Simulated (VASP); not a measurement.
# Ga2O3 (P1) in VASP: single point with LDA

Aim: the single point of Ga2O3 with LDA.

All numbers are computed with VASP 6.6.1; they aren't measurements. Logs are shortened: lines on timing, memory, paths and dates and some standing lists are left out, and cuts for length are marked.

**1. The cell of the first run**

The typed cell holds 10 atoms: a = 5.282 Å, b = 5.069 Å, c = 5.559 Å, α = 62.66°, β = 59.82°, γ = 57.09°.

**2. Single point, LDA**

The input, INCAR:

```
SYSTEM = Ga2O3
ALGO = Normal ; EDIFF = 1E-7
ENCUT = 520 ; ISIF = 2
ISMEAR = -1 ; LASPH = .TRUE.
LCHARG = .FALSE. ; LREAL = .FALSE.
LWAVE = .FALSE. ; NBANDS = 55
NELM = 80 ; PREC = Accurate
SIGMA = 0.05
```

The input, KPOINTS:

```
k-points
0
G
  7 7 6
  0 0 0
```

The input, POSCAR:

```
Ga2O3
1.0
    2.5879344300      1.4654706900      4.3651750000
   -2.3591855900      1.5418598700      4.2133677300
    0.1805294000     -3.3803639000      4.4090976800
Ga O
4 6
Direct
    0.3249716100      0.3703114500      0.3519828200
    0.1472539800      0.1444032200      0.1397379000
    0.6408440500      0.6581364900      0.6333663000
    0.8465612600      0.8593385000      0.8563770900
    0.5572311100      0.9595837400      0.2478168800
    0.2492532400      0.5542121100      0.9476260700
    0.9584709700      0.2475453700      0.5499700200
    0.4495668700      0.0408968600      0.7539059100
    0.7462856700      0.4362255500      0.0805447400
    0.0795612400      0.7293467100      0.4386722800
```

Potentials or basis: VASP PAW LDA potentials, release 64 (Ga_d, O).

Launch:

```bash
> cat potpaw_LDA.64/Ga_d/POTCAR potpaw_LDA.64/O/POTCAR > POTCAR
> mpirun -np 1 vasp_std > vasp.out
```

OUTCAR:

```text
SYSTEM = Ga2O3
   EDIFF = 1E-7
   ENCUT = 520
   ISIF = 2
   ISMEAR = -1
   LASPH = .TRUE.
   LREAL = .FALSE.
   NELM = 80
   PREC = Accurate

 ion  position               nearest neighbor table
   1  0.325  0.370  0.352-  10 1.68   5 1.95   7 1.97   9 2.08   6 2.16   8 2.25   2 2.67   3 2.88

   2  0.147  0.144  0.140-   9 1.91   8 2.03  10 2.08   6 2.08   5 2.12   7 2.17   1 2.67
   3  0.641  0.658  0.633-   8 1.90   7 1.92   6 2.08   5 2.08  10 2.17   9 2.43   4 2.73   1 2.88

   4  0.847  0.859  0.856-   6 1.99   5 2.04   8 2.05   7 2.07   9 2.13  10 2.23   3 2.73
   5  0.557  0.960  0.248-   1 1.95   4 2.04   3 2.08   2 2.12
   6  0.249  0.554  0.948-   4 1.99   3 2.08   2 2.08   1 2.16
   7  0.958  0.248  0.550-   3 1.92   1 1.97   4 2.07   2 2.17
   8  0.450  0.041  0.754-   3 1.90   2 2.03   4 2.05   1 2.25
   9  0.746  0.436  0.081-   2 1.91   1 2.08   4 2.13   3 2.43
  10  0.080  0.729  0.439-   1 1.68   2 2.08   3 2.17   4 2.23

  Warning from LATTYP: Got some problem with cell dimensions!
  Tried to take original basis but could not verify dimensions!
  LATTYP: Found a triclinic cell.
 ALAT       =     9.0088629699
 B/A-ratio  =     0.6152018679
 C/A-ratio  =     0.5863140023
 COS(alpha) =     0.0072977328
 COS(beta)  =     0.2851144957
 COS(gamma) =     0.8749677593

  Lattice vectors:

 A1 = (  -7.4868350100,   4.9986129500,  -0.3475372200)
 A2 = (  -2.5397149900,   4.9222237700,  -0.1957299500)
 A3 = (  -2.5879344300,  -1.4654706900,  -4.3651750000)

Analysis of symmetry for initial positions (statically):
=====================================================================
 Subroutine PRICEL returns:
 Original cell was already a primitive cell.

 Routine SETGRP: Setting up the symmetry group for a
 triclinic supercell.

 Subroutine GETGRP returns: Found  1 space group operations
 (whereof  1 operations were pure point group operations)
 out of a pool of  2 trial point group operations.

The static configuration has the point symmetry C_1 .

Analysis of symmetry for dynamics (positions and initial velocities):
=====================================================================
 Subroutine PRICEL returns:
 Original cell was already a primitive cell.

 Routine SETGRP: Setting up the symmetry group for a
 triclinic supercell.

 Subroutine GETGRP returns: Found  1 space group operations
 (whereof  1 operations were pure point group operations)
 out of a pool of  2 trial point group operations.

The dynamic configuration has the point symmetry C_1 .

 Subroutine INISYM returns: Found  1 space group operations
 (whereof  1 operations are pure point group operations),
 and found     1 'primitive' translations

----------------------------------------------------------------------------------------

                                     Primitive cell

  volume of cell :     104.4077

  direct lattice vectors                    reciprocal lattice vectors
     2.587934430  1.465470690  4.365175000     0.201526605  0.106912782  0.073716360
    -2.359185590  1.541859870  4.213367730    -0.203215718  0.101739761  0.086322385
     0.180529400 -3.380363900  4.409097680    -0.005324524 -0.203071035  0.071331429

  length of vectors
     5.282022504  5.069078431  5.558740263     0.239744483  0.243103191  0.215300647

  position of ions in fractional coordinates (direct lattice)
     0.324971610  0.370311450  0.351982820
     0.147253980  0.144403220  0.139737900
     0.640844050  0.658136490  0.633366300
     0.846561260  0.859338500  0.856377090
     0.557231110  0.959583740  0.247816880
     0.249253240  0.554212110  0.947626070
     0.958470970  0.247545370  0.549970020
     0.449566870  0.040896860  0.753905910
     0.746285670  0.436225550  0.080544740
     0.079561240  0.729346710  0.438672280

  ion indices of the primitive-cell ions
   primitive index   ion index
                 1           1
                 2           2
                 3           3
                 4           4
                 5           5
                 6           6
                 7           7
                 8           8
                 9           9
                10          10

----------------------------------------------------------------------------------------

 KPOINTS: k-points

Automatic generation of k-mesh.
 Grid dimensions read from file:
 generate k-points for:    7    7    6

 Generating k-lattice:

  Cartesian coordinates                     Fractional coordinates (reciprocal lattice)
     0.028789515  0.015273255  0.010530909     0.142857143  0.000000000 -0.000000000
    -0.029030817  0.014534252  0.012331769     0.000000000  0.142857143  0.000000000
    -0.000887421 -0.033845173  0.011888571     0.000000000  0.000000000  0.166666667

  Length of vectors
     0.034249212  0.034729027  0.035883441

  Shift w.r.t. Gamma in fractional coordinates (k-lattice)
     0.000000000  0.000000000  0.000000000

 Subroutine IBZKPT returns following result:
 ===========================================

 Found    148 irreducible k-points:

 Following reciprocal coordinates:
            Coordinates               Weight
  0.000000  0.000000  0.000000      1.000000
  0.142857 -0.000000 -0.000000      2.000000
  0.285714 -0.000000 -0.000000      2.000000
  0.428571  0.000000 -0.000000      2.000000
 -0.000000  0.142857 -0.000000      2.000000
  0.142857  0.142857 -0.000000      2.000000
[... 16 lines left out ...]
 -0.428571  0.428571 -0.000000      2.000000
 -0.285714  0.428571 -0.000000      2.000000
 [... further k-points ...]
   k-points           NKPTS =    148   k-points in BZ     NKDIM =    148   number of bands    NBANDS=     55
   number of dos      NEDOS =    301   number of ions     NIONS =     10
   total plane-waves  NPLWV =  67200
   dimension x,y,z NGX =    40 NGY =   40 NGZ =   42
   dimension x,y,z NGXF=    80 NGYF=   80 NGZF=   84
   ions per type =               4   6
   NGX,Y,Z   is equivalent  to a cutoff of  12.59, 13.12, 12.56 a.u.
   NGXF,Y,Z  is equivalent  to a cutoff of  25.18, 26.24, 25.12 a.u.
 SYSTEM =  Ga2O3
   PREC   = accura    normal or accurate (medium, high low for compatibility)
   ISTART =      0    job   : 0-new  1-cont  2-samecut
   ICHARG =      2    charge: 1-file 2-atom 10-const
   ISPIN  =      1    spin polarized calculation?
   LNONCOLLINEAR =      F non collinear calculations
   LSORBIT =      F    spin-orbit coupling
   LASPH  =      T    aspherical Exc in radial PAW
   ENCUT  =  520.0 eV  38.22 Ry    6.18 a.u.   9.82  9.43 10.34*2*pi/ulx,y,z
   NELM   =     80;   NELMIN=  2; NELMDL= -5     # of ELM steps
   EDIFF  = 0.1E-06   stopping-criterion for ELM
   LREAL  =      F    real-space projection
   EDIFFG = 0.1E-05   stopping-criterion for IOM
   NSW    =      0    number of steps for IOM
   IBRION =     -1    ionic relax: 0-MD 1-quasi-New 2-CG
   NFREE  =      0    steps in history (QN), initial steepest desc. (CG)
   ISIF   =      2    stress and relaxation
   ISYM   =      2    0-nonsym 1-usesym 2-fastsym
   POTIM  = 0.5000    time-step for ionic-motion
   TEBEG  =    0.0;   TEEND  =   0.0 temperature during run
   PSTRESS=    0.0 pullay stress
   NELECT =      88.0000    total number of electrons
   NUPDOWN=      -1.0000    fix difference up-down
   EMIN   =  10.00;   EMAX   =-10.00  energy-range for DOS
   EFERMI =   0.00;   METHOD = LEGACY
   ISMEAR =    -1;   SIGMA  =   0.05  broadening in eV -4-tet -1-fermi 0-gaus
   EFERMI_NEDOS =   21; number of points for ismear=-14 and -15
   IALGO  =     38    algorithm
   IMIX   =      4    mixing-type and parameters
     AMIX     =   0.40;   BMIX     =  1.00
     AMIX_MAG =   1.60;   BMIX_MAG =  1.00
  volume/ion in A,a.u.               =      10.44        70.46
  Fermi-wavevector in a.u.,A,eV,Ry     =   1.546411  2.922293 32.536790  2.391387
  Thomas-Fermi vector in A             =   2.651651
   LORBIT       =      0    0 simple, 1 ext, 2 COOP (PROOUT), +10 PAW based schemes
   GGA     = CA    functional components
   LHFCALC =     F    Hartree Fock is set to
   AEXX    =    0.0000 exact exchange contribution
   IVDW    =     0    specifies the selected vdW correction
   LEPSILON=     F    determine dielectric tensor
   LRPA    =     F    only Hartree local field effects (RPA)
 non-spin polarized calculation
  energy-cutoff  :      520.00
  volume of cell :      104.41
 maximum number of plane-waves:      2831
   NGX = 19   NGY = 19   NGZ = 21

 number of electron      87.9999997 magnetization

 Free energy of the ion-electron system (eV)
  ---------------------------------------------------
  ext. energy  EPLUGINS =         0.00000000
  ---------------------------------------------------
  free energy    TOTEN  =       -65.88375339 eV

  energy without entropy =      -65.88375335  energy(sigma->0) =      -65.88375337

 E-fermi :   4.6402     XC(G=0): -12.3075

 val. band max:        3.8859416347   @ k =  -0.1429   0.1429   0.0000
 cond. band min:       5.2669036388   @ k =   0.0000   0.0000   0.0000
 fundamental gap:      1.3809620041
 Fermi energy:         4.6401552895

 k-point     1 :       0.0000    0.0000    0.0000
  band No.  band energies     occupation
      1     -14.9941      2.00000
      2     -13.5564      2.00000
      3     -13.2422      2.00000
      4     -13.1293      2.00000
      5     -12.7737      2.00000
      6     -12.3036      2.00000
[... 47 lines left out ...]
     54      14.5874      0.00000
     55      14.9851      0.00000

 k-point     2 :       0.1429   -0.0000   -0.0000
  band No.  band energies     occupation
      1     -14.9161      2.00000
      2     -13.5789      2.00000
      3     -13.2831      2.00000
      4     -13.1185      2.00000
      5     -12.8031      2.00000
      6     -12.3364      2.00000
[... 47 lines left out ...]
     54      14.6086      0.00000
     55      15.0889      0.00000
[... 1216 lines left out ...]
     54      14.6007      0.00000
     55      15.1960      0.00000

 k-point    24 :      -0.2857    0.4286   -0.0000
  band No.  band energies     occupation
      1     -14.2064      2.00000
      2     -13.8639      2.00000
      3     -13.5002      2.00000
      4     -13.1924      2.00000
      5     -13.0019      2.00000
      6     -12.4729      2.00000
[... 47 lines left out ...]
     54      14.7999      0.00000
     55      15.0758      0.00000

 [... further k-points ...]

------------------------ aborting loop because EDIFF is reached ----------------------------------------

  FORCE on cell =-STRESS in cart. coord.  units (eV):
  Direction    XX          YY          ZZ          XY          YZ          ZX
  --------------------------------------------------------------------------------------
  -------------------------------------------------------------------------------------
  Total       -3.9359364    -21.2829601      1.4375401      1.9461761      1.9829398     -5.7054480
  in kB      -60.3985036   -326.5954519     22.0596215     29.8648424     30.4289965    -87.5523593
  external PRESSURE =    -121.6447780 kB  Pullay stress =       0.0000000 kB

 VOLUME and BASIS-vectors are now :
 -----------------------------------------------------------------------------
  energy-cutoff  :      520.00
  volume of cell :      104.41
      direct lattice vectors                 reciprocal lattice vectors
     2.587934430  1.465470690  4.365175000     0.201526605  0.106912782  0.073716360
    -2.359185590  1.541859870  4.213367730    -0.203215718  0.101739761  0.086322385
     0.180529400 -3.380363900  4.409097680    -0.005324524 -0.203071035  0.071331429

 POSITION                                       TOTAL-FORCE (eV/Angst)
 -----------------------------------------------------------------------------------
      0.03092     -0.14263      4.53074         4.418808      1.447271     -0.519400
      0.06564     -0.03392      1.86733        -0.126517     -0.397147     -0.708793
      0.22014     -0.18712      8.36294        -0.161833     -0.537739     -0.921237
      0.31811     -0.32928     11.09195         0.582539     -0.147689      0.512371
     -0.77702      1.45844      7.56814        -0.127792     -0.140162     -0.480102
     -0.49136     -1.98353      7.60131        -0.365958      0.385007     -0.328212
      1.99574     -0.07281      7.65176        -0.622257     -0.875485     -0.530376
      1.20307     -1.82659      5.45880         0.405869     -0.133195      0.703885
      0.91674      1.49399      5.45078         0.148962      0.741849      0.008915
     -1.43557     -0.24173      5.35445        -4.151821     -0.342710      2.262949
 -----------------------------------------------------------------------------------
    total drift:                               -0.000454     -0.000264     -0.001269

  FREE ENERGIE OF THE ION-ELECTRON SYSTEM (eV)
  ---------------------------------------------------
  free  energy   TOTEN  =       -65.8837533887 eV

  energy  without entropy=      -65.8837533505  energy(sigma->0) =      -65.88375337
```

Wall time 31 min (1 thread of Oxide Virtual Turin-like, shared host); peak memory 0.6 GiB.

Results:

- Free energy: -65.8838 eV
- Pressure: -12.2 GPa
- Largest force: 4.741 eV/Å
- Band gap on the k mesh: 1.38 eV (least direct gap 1.43 eV)

Forces in eV/Å, atoms in the order of the input:
```
Ga   4.419  1.447 -0.519
Ga  -0.127 -0.397 -0.709
Ga  -0.162 -0.538 -0.921
Ga   0.583 -0.148  0.512
O   -0.128 -0.140 -0.480
O   -0.366  0.385 -0.328
O   -0.622 -0.875 -0.530
O    0.406 -0.133  0.704
O    0.149  0.742  0.009
O   -4.152 -0.343  2.263
```

Levels at points of the mesh, in eV from the valence-band top:
| k point | band 42 | band 43 | band 44 | band 45 | band 46 | band 47 |
| --- | --- | --- | --- | --- | --- | --- |
| (0.00, 0.00, 0.00) | -0.57 | -0.45 | -0.05 | 1.38 | 5.07 | 5.62 |
| (0.00, 0.00, 0.50) | -0.97 | -0.43 | -0.09 | 4.65 | 4.87 | 4.94 |

Caveat: the stress differs along the axes, from -33 to 2 GPa; forces of over 1 eV/Å act on the atoms, so gaps and moduli don't describe the material at rest.
